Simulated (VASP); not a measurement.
# La (P6_3/mmc) in VASP: notebook

La is run at these levels: PBE; tasks: single point, relaxation of shape and atoms at fixed volume.

All numbers are computed with VASP 6.6.1; they aren't measurements. Logs are shortened: lines on timing, memory, paths and dates and some standing lists are left out, and cuts for length are marked.

### 1 The cell of the first run

The structure is hexagonal, space group P6_3/mmc (No. 194). Conventional cell: a = 3.770 Å, b = 3.770 Å, c = 12.098 Å, α = 90.00°, β = 90.00°, γ = 120.00°. La (site symmetry -3m) has 12 La at 3.73 to 3.77 Å within 4.9 Å. Within 4.9 Å of La (site symmetry -6m2) lie 12 La at 3.73 to 3.77 Å.

### 2 Single point, PBE

INCAR reads:

```
PREC = Accurate
ENCUT = 520
EDIFF = 1E-7
ISMEAR = -1
SIGMA = 0.08
LREAL = F
LASPH = T
NELM = 100
ALGO = Normal
ISIF = 2
LWAVE = F
LCHARG = F
GGA = PE
NBANDS = 30
```

KPOINTS reads:

```
Automatic mesh
0
Gamma
  9 9 3
```

POSCAR reads:

```
La
1.0
    3.7696701306      0.0000000000      0.0000000000
   -1.8848350653      3.2646300970      0.0000000000
    0.0000000000      0.0000000000     12.0984616132
La
4
Direct
    0.0000000000      0.0000000000      0.0000000000
    0.0000000000      0.0000000000      0.5000000000
    0.3333333333      0.6666666667      0.2500000000
    0.6666666667      0.3333333333      0.7500000000
```

Potentials or basis: VASP PAW PBE potentials, release 64 (La).

Run with:

```sh
> cat potpaw_PBE.64/La/POTCAR > POTCAR
> mpirun -np 1 vasp_std > vasp.out
```

OUTCAR:

```text
PREC = Accurate
   ENCUT = 520
   EDIFF = 1E-7
   ISMEAR = -1
   LREAL = F
   LASPH = T
   NELM = 100
   ISIF = 2
   GGA = PE

 ion  position               nearest neighbor table
   1  0.000  0.000  0.000-
   2  0.000  0.000  0.500-
   3  0.333  0.667  0.250-
   4  0.667  0.333  0.750-

  LATTYP: Found a hexagonal cell.
 ALAT       =     3.7696701306
 C/A-ratio  =     3.2094218311

  Lattice vectors:

 A1 = (   3.7696701306,   0.0000000000,   0.0000000000)
 A2 = (  -1.8848350653,   3.2646300970,   0.0000000000)
 A3 = (   0.0000000000,   0.0000000000,  12.0984616132)

Analysis of symmetry for initial positions (statically):
=====================================================================
 Subroutine PRICEL returns:
 Original cell was already a primitive cell.

 Routine SETGRP: Setting up the symmetry group for a
 hexagonal supercell.

 Subroutine GETGRP returns: Found 24 space group operations
 (whereof 12 operations were pure point group operations)
 out of a pool of 24 trial point group operations.

The static configuration has the point symmetry D_3d.
 The point group associated with its full space group is D_6h.

Analysis of symmetry for dynamics (positions and initial velocities):
=====================================================================
 Subroutine PRICEL returns:
 Original cell was already a primitive cell.

 Routine SETGRP: Setting up the symmetry group for a
 hexagonal supercell.

 Subroutine GETGRP returns: Found 24 space group operations
 (whereof 12 operations were pure point group operations)
 out of a pool of 24 trial point group operations.

The dynamic configuration has the point symmetry D_3d.
 The point group associated with its full space group is D_6h.

 Subroutine INISYM returns: Found 24 space group operations
 (whereof 12 operations are pure point group operations),
 and found     1 'primitive' translations

----------------------------------------------------------------------------------------

                                     Primitive cell

  volume of cell :     148.8907

  direct lattice vectors                    reciprocal lattice vectors
     3.769670131  0.000000000  0.000000000     0.265275201  0.153156708  0.000000000
    -1.884835065  3.264630097  0.000000000     0.000000000  0.306313417  0.000000000
     0.000000000  0.000000000 12.098461613     0.000000000  0.000000000  0.082655137

  length of vectors
     3.769670131  3.769670131 12.098461613     0.306313417  0.306313417  0.082655137

  position of ions in fractional coordinates (direct lattice)
     0.000000000  0.000000000  0.000000000
     0.000000000  0.000000000  0.500000000
     0.333333333  0.666666667  0.250000000
     0.666666667  0.333333333  0.750000000

  ion indices of the primitive-cell ions
   primitive index   ion index
                 1           1
                 2           2
                 3           3
                 4           4

----------------------------------------------------------------------------------------

 KPOINTS: Automatic mesh

Automatic generation of k-mesh.
 Grid dimensions read from file:
 generate k-points for:    9    9    3

 Generating k-lattice:

  Cartesian coordinates                     Fractional coordinates (reciprocal lattice)
     0.029475022  0.017017412  0.000000000     0.111111111  0.000000000  0.000000000
     0.000000000  0.034034824  0.000000000     0.000000000  0.111111111  0.000000000
     0.000000000  0.000000000  0.027551712     0.000000000  0.000000000  0.333333333

  Length of vectors
     0.034034824  0.034034824  0.027551712

  Shift w.r.t. Gamma in fractional coordinates (k-lattice)
     0.000000000  0.000000000  0.000000000

 Subroutine IBZKPT returns following result:
 ===========================================

 Found     24 irreducible k-points:

 Following reciprocal coordinates:
            Coordinates               Weight
  0.000000  0.000000  0.000000      1.000000
  0.111111 -0.000000  0.000000      6.000000
  0.222222 -0.000000  0.000000      6.000000
  0.333333 -0.000000  0.000000      6.000000
  0.444444 -0.000000  0.000000      6.000000
  0.111111  0.111111  0.000000      6.000000
[... 16 lines left out ...]
  0.333333  0.222222  0.333333     24.000000
  0.333333  0.333333  0.333333      4.000000
   k-points           NKPTS =     24   k-points in BZ     NKDIM =     24   number of bands    NBANDS=     30
   number of dos      NEDOS =    301   number of ions     NIONS =      4
   total plane-waves  NPLWV =  70560
   dimension x,y,z NGX =    28 NGY =   28 NGZ =   90
   dimension x,y,z NGXF=    56 NGYF=   56 NGZF=  180
   ions per type =               4
   NGX,Y,Z   is equivalent  to a cutoff of  12.35, 12.35, 12.37 a.u.
   NGXF,Y,Z  is equivalent  to a cutoff of  24.70, 24.70, 24.73 a.u.
 SYSTEM =  unknown system
   PREC   = accura    normal or accurate (medium, high low for compatibility)
   ISTART =      0    job   : 0-new  1-cont  2-samecut
   ICHARG =      2    charge: 1-file 2-atom 10-const
   ISPIN  =      1    spin polarized calculation?
   LNONCOLLINEAR =      F non collinear calculations
   LSORBIT =      F    spin-orbit coupling
   LASPH  =      T    aspherical Exc in radial PAW
   ENCUT  =  520.0 eV  38.22 Ry    6.18 a.u.   7.01  7.01 22.50*2*pi/ulx,y,z
   NELM   =    100;   NELMIN=  2; NELMDL= -5     # of ELM steps
   EDIFF  = 0.1E-06   stopping-criterion for ELM
   LREAL  =      F    real-space projection
   EDIFFG = 0.1E-05   stopping-criterion for IOM
   NSW    =      0    number of steps for IOM
   IBRION =     -1    ionic relax: 0-MD 1-quasi-New 2-CG
   NFREE  =      0    steps in history (QN), initial steepest desc. (CG)
   ISIF   =      2    stress and relaxation
   ISYM   =      2    0-nonsym 1-usesym 2-fastsym
   POTIM  = 0.5000    time-step for ionic-motion
   TEBEG  =    0.0;   TEEND  =   0.0 temperature during run
   PSTRESS=    0.0 pullay stress
   NELECT =      44.0000    total number of electrons
   NUPDOWN=      -1.0000    fix difference up-down
   EMIN   =  10.00;   EMAX   =-10.00  energy-range for DOS
   EFERMI =   0.00;   METHOD = LEGACY
   ISMEAR =    -1;   SIGMA  =   0.08  broadening in eV -4-tet -1-fermi 0-gaus
   EFERMI_NEDOS =   21; number of points for ismear=-14 and -15
   IALGO  =     38    algorithm
   IMIX   =      4    mixing-type and parameters
     AMIX     =   0.40;   BMIX     =  1.00
     AMIX_MAG =   1.60;   BMIX_MAG =  1.00
  volume/ion in A,a.u.               =      37.22       251.19
  Fermi-wavevector in a.u.,A,eV,Ry     =   1.090444  2.060640 16.178244  1.189067
  Thomas-Fermi vector in A             =   2.226668
   LORBIT       =      0    0 simple, 1 ext, 2 COOP (PROOUT), +10 PAW based schemes
   GGA     = PE    functional components
   LHFCALC =     F    Hartree Fock is set to
   AEXX    =    0.0000 exact exchange contribution
   IVDW    =     0    specifies the selected vdW correction
   LEPSILON=     F    determine dielectric tensor
   LRPA    =     F    only Hartree local field effects (RPA)
 non-spin polarized calculation
  energy-cutoff  :      520.00
  volume of cell :      148.89
 maximum number of plane-waves:      4041
 NGX is ok and might be reduce to    28

 number of electron      43.9999998 magnetization

 Free energy of the ion-electron system (eV)
  ---------------------------------------------------
  ext. energy  EPLUGINS =         0.00000000
  ---------------------------------------------------
  free energy    TOTEN  =       -19.60797781 eV

  energy without entropy =      -19.46699568  energy(sigma->0) =      -19.53748674

 E-fermi :   7.8537     XC(G=0):  -9.5517

 val. band max:        7.8455600336   @ k =   0.1111   0.1111   0.3333
 cond. band min:       7.8597224822   @ k =   0.3333   0.3333   0.0000
 fundamental gap:      0.0141624486
 Fermi energy:         7.8536839443

 k-point     1 :       0.0000    0.0000    0.0000
  band No.  band energies     occupation
      1     -25.0266      2.00000
      2     -24.9268      2.00000
      3     -24.9227      2.00000
      4     -24.8194      2.00000
      5      -9.4211      2.00000
      6      -8.7580      2.00000
[... 22 lines left out ...]
     29       9.2527      0.00000
     30       9.3412      0.00000

 k-point     2 :       0.1111   -0.0000    0.0000
  band No.  band energies     occupation
      1     -25.0075      2.00000
      2     -24.9128      2.00000
      3     -24.9088      2.00000
      4     -24.8109      2.00000
      5      -9.3703      2.00000
      6      -8.7789      2.00000
[... 22 lines left out ...]
     29       9.3601      0.00000
     30       9.4315      0.00000

 k-point     3 :       0.2222   -0.0000    0.0000
  band No.  band energies     occupation
      1     -24.9569      2.00000
      2     -24.8769      2.00000
      3     -24.8730      2.00000
      4     -24.7910      2.00000
      5      -9.2318      2.00000
      6      -8.9036      2.00000
[... 22 lines left out ...]
     29       9.3070      0.00000
     30       9.5164      0.00000

 k-point     4 :       0.3333   -0.0000    0.0000
  band No.  band energies     occupation
      1     -24.8936      2.00000
      2     -24.8357      2.00000
      3     -24.8319      2.00000
      4     -24.7730      2.00000
      5      -9.1720      2.00000
      6      -9.1570      2.00000
[... 22 lines left out ...]
     29       9.2803      0.00000
     30       9.4525      0.00000

 k-point     5 :       0.4444   -0.0000    0.0000
  band No.  band energies     occupation
      1     -24.8446      2.00000
      2     -24.8084      2.00000
      3     -24.8048      2.00000
      4     -24.7682      2.00000
      5      -9.3460      2.00000
      6      -9.3247      2.00000
[... 22 lines left out ...]
     29       9.5876      0.00000
     30       9.6307      0.00000
[... 526 lines left out ...]
     29       9.5700      0.00000
     30       9.6576      0.00000

 k-point    22 :       0.2222    0.2222    0.3333
  band No.  band energies     occupation
      1     -24.8562      2.00000
      2     -24.8391      2.00000
      3     -24.7919      2.00000
      4     -24.7746      2.00000
      5      -9.1428      2.00000
      6      -9.0841      2.00000
[... 22 lines left out ...]
     29       9.2460      0.00000
     30       9.2546      0.00000

 k-point    23 :       0.3333    0.2222    0.3333
  band No.  band energies     occupation
      1     -24.8153      2.00000
      2     -24.8066      2.00000
      3     -24.7826      2.00000
      4     -24.7741      2.00000
      5      -9.1857      2.00000
      6      -9.1730      2.00000
[... 22 lines left out ...]
     29       9.3309      0.00000
     30       9.3950      0.00000

 k-point    24 :       0.3333    0.3333    0.3333
  band No.  band energies     occupation
      1     -24.7894      2.00000
      2     -24.7892      2.00000
      3     -24.7856      2.00000
      4     -24.7856      2.00000
      5      -9.0902      2.00000
      6      -9.0902      2.00000
[... 22 lines left out ...]
     29       9.4266      0.00000
     30       9.4437      0.00000

------------------------ aborting loop because EDIFF is reached ----------------------------------------

  FORCE on cell =-STRESS in cart. coord.  units (eV):
  Direction    XX          YY          ZZ          XY          YZ          ZX
  --------------------------------------------------------------------------------------
  -------------------------------------------------------------------------------------
  Total        0.0659853      0.0659853      0.0611489      0.0000000      0.0000000     -0.0000000
  in kB        0.7100523      0.7100523      0.6580091      0.0000000      0.0000000     -0.0000000
  external PRESSURE =       0.6927046 kB  Pullay stress =       0.0000000 kB

 VOLUME and BASIS-vectors are now :
 -----------------------------------------------------------------------------
  energy-cutoff  :      520.00
  volume of cell :      148.89
      direct lattice vectors                 reciprocal lattice vectors
     3.769670131  0.000000000  0.000000000     0.265275201  0.153156708  0.000000000
    -1.884835065  3.264630097  0.000000000     0.000000000  0.306313417  0.000000000
     0.000000000  0.000000000 12.098461613     0.000000000  0.000000000  0.082655137

 POSITION                                       TOTAL-FORCE (eV/Angst)
 -----------------------------------------------------------------------------------
      0.00000      0.00000      0.00000         0.000000      0.000000     -0.000000
      0.00000      0.00000      6.04923         0.000000      0.000000     -0.000000
     -0.00000      2.17642      3.02462         0.000000      0.000000      0.000000
      1.88484      1.08821      9.07385        -0.000000      0.000000     -0.000000
 -----------------------------------------------------------------------------------
    total drift:                                0.000000     -0.000000      0.000000

  FREE ENERGIE OF THE ION-ELECTRON SYSTEM (eV)
  ---------------------------------------------------
  free  energy   TOTEN  =       -19.6079778082 eV

  energy  without entropy=      -19.4669956781  energy(sigma->0) =      -19.53748674
```

Run time: 80 s. Hardware: 1 thread of Intel Xeon 6975P-C (Granite Rapids), shared host; peak memory 0.29 GiB.

Results:

```
Free energy            : -19.6080 eV
Pressure               : 0.1 GPa
Band gap on the k mesh : zero (bands 22 and 23 overlap by 1.16 eV)
```

Caveat: spin-orbit coupling is left out, which moves the levels of the heavy elements.

### 3 Relaxation of shape and atoms at fixed volume, PBE

This run uses another cell than the first one, of 16.75 Å³/atom.

INCAR reads:

```
SYSTEM = La
PREC = Accurate
ENCUT = 600
EDIFF = 1E-7
ISMEAR = -1
SIGMA = 0.08
LREAL = .FALSE.
LASPH = .TRUE.
NELM = 60
ALGO = Normal
ISIF = 4
LWAVE = .FALSE.
LCHARG = .FALSE.
GGA = PE
IBRION = 2
NSW = 50
EDIFFG = -0.005
```

KPOINTS reads:

```
regular mesh
0
G
  9 9 3
  0 0 0
```

POSCAR reads:

```
La
1.0
    2.8887337781      0.0000000000      0.0000000000
   -1.4443668890      2.5017168366      0.0000000000
    0.0000000000      0.0000000000      9.2711652516
La
4
Direct
    0.0000000000      0.0000000000      0.0000000000
    0.0000000000      0.0000000000      0.5000000000
    0.3333333333      0.6666666667      0.2500000000
    0.6666666667      0.3333333333      0.7500000000
```

Potentials or basis: VASP PAW PBE potentials, release 64 (La).

Run with:

```sh
> cat potpaw_PBE.64/La/POTCAR > POTCAR
> mpirun -np 1 vasp_std > vasp.out
```

Run time: 99 s. Hardware: 1 thread of Intel Xeon 6975P-C (Granite Rapids), shared host; peak memory 0.23 GiB.

The run converged. Its results:

```
Free energy               : -9.2084 eV
Energy gained by relaxing : 1.6 meV/atom
Ionic steps               : 3
Pressure after relaxing   : 89.2 GPa
Band gap on the k mesh    : zero (bands 22 and 23 overlap by 2.33 eV)
```

Step by step:
| step | energy change (eV) | largest force (eV/Å) | pressure (GPa) | volume (Å³) |
| --- | --- | --- | --- | --- |
| 1 | 0.0000 | 0.0000 | 89.35 | 67.00 |
| 2 | 0.0178 | 0.0000 | 89.15 | 67.00 |
| 3 | -0.0062 | 0.0000 | 89.22 | 67.00 |

Final structure:
```cif
data_structure
_symmetry_space_group_name_H-M 'P 1'
_symmetry_Int_Tables_number 1
_cell_length_a 2.8804
_cell_length_b 2.8804
_cell_length_c 9.3246
_cell_angle_alpha 90.000
_cell_angle_beta 90.000
_cell_angle_gamma 120.000
_cell_volume 67.00
loop_
_atom_site_label
_atom_site_type_symbol
_atom_site_fract_x
_atom_site_fract_y
_atom_site_fract_z
_atom_site_occupancy
La1 La 0.00000 0.00000 0.00000 1
La2 La 0.00000 0.00000 0.50000 1
La3 La 0.33333 0.66667 0.25000 1
La4 La 0.66667 0.33333 0.75000 1
```

Levels at points of the mesh, in eV from the Fermi level:
```
           k point  band 20  band 21  band 22  band 23  band 24  band 25
(0.00, 0.00, 0.00)     0.43     0.47     0.66     1.06     1.06     1.34
```

Caveat: spin-orbit coupling is left out, which moves the levels of the heavy elements.

### 4 Relaxation of shape and atoms at fixed volume, PBE

This run uses another cell than the first one, of 19.36 Å³/atom.

INCAR reads:

```
SYSTEM = La
ALGO = Normal
EDIFF = 1E-6
EDIFFG = -0.005
ENCUT = 600
GGA = PE
IBRION = 2
ISIF = 4
ISMEAR = -1
LASPH = .True.
LCHARG = .False.
LREAL = .False.
LWAVE = .False.
NELM = 60
NSW = 50
PREC = Accurate
SIGMA = 0.08
```

KPOINTS reads:

```
k-points
0
Gamma
  9 9 3
  0 0 0
```

POSCAR reads:

```
La
1.0
    3.0313619591      0.0000000000      0.0000000000
   -1.5156809795      2.6252364646      0.0000000000
    0.0000000000      0.0000000000      9.7289192495
La
4
Direct
    0.0000000000      0.0000000000      0.0000000000
    0.0000000000      0.0000000000      0.5000000000
    0.3333333333      0.6666666667      0.2500000000
    0.6666666667      0.3333333333      0.7500000000
```

Run with:

```sh
> cat potpaw_PBE.64/La/POTCAR > POTCAR
> mpirun -np 1 vasp_std > vasp.out
```

Wall time 85 s (1 thread of Intel Xeon 6975P-C (Granite Rapids), shared host); peak memory 0.23 GiB.

Results (log left out):

| Item | Value |
| --- | --- |
| Free energy | -13.4880 eV |
| Energy gained by relaxing | 0.3 meV/atom |
| Ionic steps | 3 |
| Pressure after relaxing | 47.3 GPa |
| Band gap on the k mesh | zero (bands 22 and 23 overlap by 1.98 eV) |

Step by step:
```
step  energy change (eV)  largest force (eV/Å)  pressure (GPa)  volume (Å³)
   1              0.0000                0.0000           47.29        77.42
   2              0.0002                0.0000           47.24        77.42
   3             -0.0011                0.0000           47.26        77.42
```

Final structure:
```
La
1.0
     3.02690    0.00000    0.00000
    -1.51345    2.62137    0.00000
     0.00000    0.00000    9.75763
La
4
Direct
  0.00000 0.00000 0.00000
  0.00000 0.00000 0.50000
  0.33333 0.66667 0.25000
  0.66667 0.33333 0.75000
```

Levels at points of the mesh, in eV from the Fermi level:
```csv
k point,band 18,band 19,band 20,band 21,band 22,band 23,band 24,band 25,band 26
"(0.00, 0.00, 0.00)",-1.56,-1.25,-0.36,0.83,0.83,1.10,1.10,1.11,1.33
```

Caveat: spin-orbit coupling is left out, which moves the levels of the heavy elements.

### 5 Overview

| task | cell | cutoff (eV) | gap on the mesh (eV) | pressure (GPa) |
| --- | --- | --- | --- | --- |
| single point | a = 3.770, b = 3.770, c = 12.098 Å, angles 90.0, 90.0, 120.0°, 4 atoms | 520 | none | 0.1 |
| relaxation of shape and atoms at fixed volume | relaxed from a = 2.889, b = 2.889, c = 9.271 Å, angles 90.0, 90.0, 120.0°, 4 atoms | 600 | none | 89.2 |
| relaxation of shape and atoms at fixed volume | relaxed from a = 3.031, b = 3.031, c = 9.729 Å, angles 90.0, 90.0, 120.0°, 4 atoms | 600 | none | 47.3 |

Alike in all rows: level PBE; potentials or basis VASP PAW PBE potentials, release 64 (La); no spin polarisation; k mesh 9 × 9 × 3; smearing fermi-dirac 0.08 eV.

Caveats: spin-orbit coupling is left out, which moves the levels of the heavy elements.

Total energies depend on the potentials used, so only differences within one code and one set of settings carry meaning.

The gap in the log of VASP goes by the Fermi energy; the results here count the filled bands.